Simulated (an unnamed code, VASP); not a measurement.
Two plane-wave programs on Si2MoN4

```xyz
7
Lattice="2.8940 0.0000 0.0000 -1.4470 2.5063 0.0000 0.0000 0.0000 37.8000" Properties=species:S:1:pos:R:3 pbc="T T T"
N     0.0000    1.6708    7.0061
N     1.4470    0.8354    9.2568
N     1.4470    0.8354   11.7432
N     0.0000    1.6708   13.9939
Si    1.4470    0.8354    7.5168
Si    1.4470    0.8354   13.4832
Mo    0.0000    0.0000   10.5000
```

Alike in both runs: functional PBE; dispersion D3(BJ); k mesh 18 × 18 × 1; occupations gaussian, width 0.03 eV; no spin polarisation.

The unnamed code relaxed the structure, and its values are those at the end. VASP's run is a single point on that final structure, the one shown.

```csv
,VASP,unnamed code
version,VASP 6.6.1,unnamed code
potentials or method,"VASP PAW PBE potentials, release 64 (N, Si, Mo_sv)","scalar-relativistic, plane waves, PAW"
plane-wave cutoff (eV),520,420
valence electrons in the cell,42,42
```

VASP gave:

```
gap on the k mesh at the Fermi level (eV) : 1.78
least direct gap on the mesh (eV)         : 2.10
rms of the force components (eV/Å)        : 0.013
```

**Question.** Estimate the unnamed code's values.

**Answer.** gap on the k mesh at the Fermi level (eV): 1.78; least direct gap on the mesh (eV): 2.10; rms of the force components (eV/Å): 0.000.

The unnamed code's warnings: slab cell height set, structure snapped to symmetry, xc potential rough in thin density.

Time and hardware:

|  | unnamed code | VASP |
| --- | --- | --- |
| wall time | 163 s | not given |
| run on | 2 threads | 1 core |
| processor | Intel Xeon Platinum 8259CL (Skylake/Cascade Lake) | virtual AMD Turin |
| launch command | `dft run input.yaml --threads 2 --pin off --max-ram 5120MiB --backend cpu --events-out ev --progress --plain --runs-dir out` | `mpirun -np 1 vasp_std > vasp.out` |

Each time is that of a single run on a host shared with other jobs, which can slow it. The unnamed code's time covers its whole relaxation, of 8 steps. The unnamed code was a development build. These times show the scale of the cost.
